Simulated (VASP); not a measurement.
A run of VASP 6.6.1 is set up as follows.

File INCAR:

```
PREC     = Accurate       # precision mode
ENCUT    = 520            # plane-wave cutoff, eV
EDIFF    = 1E-7           # SCF threshold, eV
ISMEAR   = 0              # smearing method
SIGMA    = 0.05           # smearing width, eV
LREAL    = False          # projectors in reciprocal space
LASPH    = True           # aspherical terms in the spheres
NELM     = 150            # most SCF steps
ALGO     = Normal         # electronic algorithm
ISIF     = 2              # what is computed and relaxed
LWAVE    = False          # write WAVECAR
LCHARG   = False          # write CHGCAR
ISPIN    = 2              # spin polarisation
MAGMOM   = 2 0            # initial moments
LORBIT   = 11             # projections on sites
LMAXMIX  = 6              # l up to which the mixer works
GGA      = PS             # functional
NBANDS   = 20             # bands
```

File KPOINTS:

```
Automatic mesh
0
Gamma
  6 6 6
```

The input POSCAR:

```
PaSb
1.0
    4.0070648480      0.0000000000      0.0000000000
    0.0000000000      4.0070648480      0.0000000000
    0.0000000000      0.0000000000      4.0070648480
Pa Sb
1 1
Direct
    0.0000000000      0.0000000000      0.0000000000
    0.5000000000      0.5000000000      0.5000000000
```

Potentials or basis: VASP PAW PBE potentials, release 64 (Pa, Sb).

Command:

```sh
$ cat potpaw_PBE.64/Pa/POTCAR potpaw_PBE.64/Sb/POTCAR > POTCAR
$ mpirun -np 1 vasp_std > vasp.out
```

(1) Estimate the site moments.

(2) What does it give for the net moment?

(3) Estimate the pressure.

Results:

(1) Pa +1.29; Sb -0.06 μB.

(2) 1.66 μB per cell.

(3) -14.4 GPa.

Caveat: the cell stands under tension; the PAW data sets were made with another functional, which shifts forces and pressure a little.

Time and hardware: the PBEsol single point behind this (2 atoms in its input) took 53 s of wall time on one MPI rank of Intel Xeon Platinum 8488C (Sapphire Rapids). The host was shared with other jobs.
